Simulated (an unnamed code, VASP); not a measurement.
One calculation of InSbTe3, two programs

```
In Sb Te
1.0
    -2.90107    3.11357    4.84474
     2.90107   -3.11357    4.84474
     2.90107    3.11357   -4.84474
In Sb Te
1 1 3
Direct
  0.00000 0.00000 0.00000
  0.50000 0.50000 0.00000
  0.65047 0.15047 0.50000
  0.34953 0.84953 0.50000
  0.00000 0.50000 0.50000
```

Alike in both runs: task relaxation of cell and atoms; functional PBE; k mesh 10 × 10 × 10; occupations gaussian, width 0.1 eV; no spin polarisation.

```csv
,VASP,unnamed code
version,VASP 6.6.1,unnamed code
potentials or method,"VASP PAW PBE potentials, release 64 (In_d, Sb, Te)","scalar-relativistic, plane waves, PAW"
plane-wave cutoff (eV),600,420
valence electrons in the cell,36,76
```

|  | VASP | unnamed code | unnamed code less VASP |
| --- | --- | --- | --- |
| gap on the k mesh at the Fermi level, each at its own relaxed structure (eV) | none | none | - |
| relaxed volume (Å³/atom) | 35.09 | 35.11 | +0.017 |
| relaxed length of the cell vector where the two differ most in proportion (Å) | 6.475 | 6.475 | -0.0006 |

A gap of «none» marks a metal or a gap that the smearing closes. VASP's potentials hold 36 valence electrons a cell and the unnamed code's 76, so a difference there can come from the potentials and not from the codes.

Spin-orbit coupling is off throughout.

Cost of the runs:

- unnamed code: 12 min of wall time on 1 thread of an Intel Xeon at 2.5 GHz (Skylake/Cascade Lake), started by `dft run input.yaml --threads 1 --pin off --max-ram 2560MiB --backend cpu --events-out ev --progress --plain --runs-dir out`.

Each run was timed once on a shared host, so it is rough. The unnamed code's time covers its whole relaxation, of 5 steps. The unnamed code was a development build. These times show the scale of the cost.
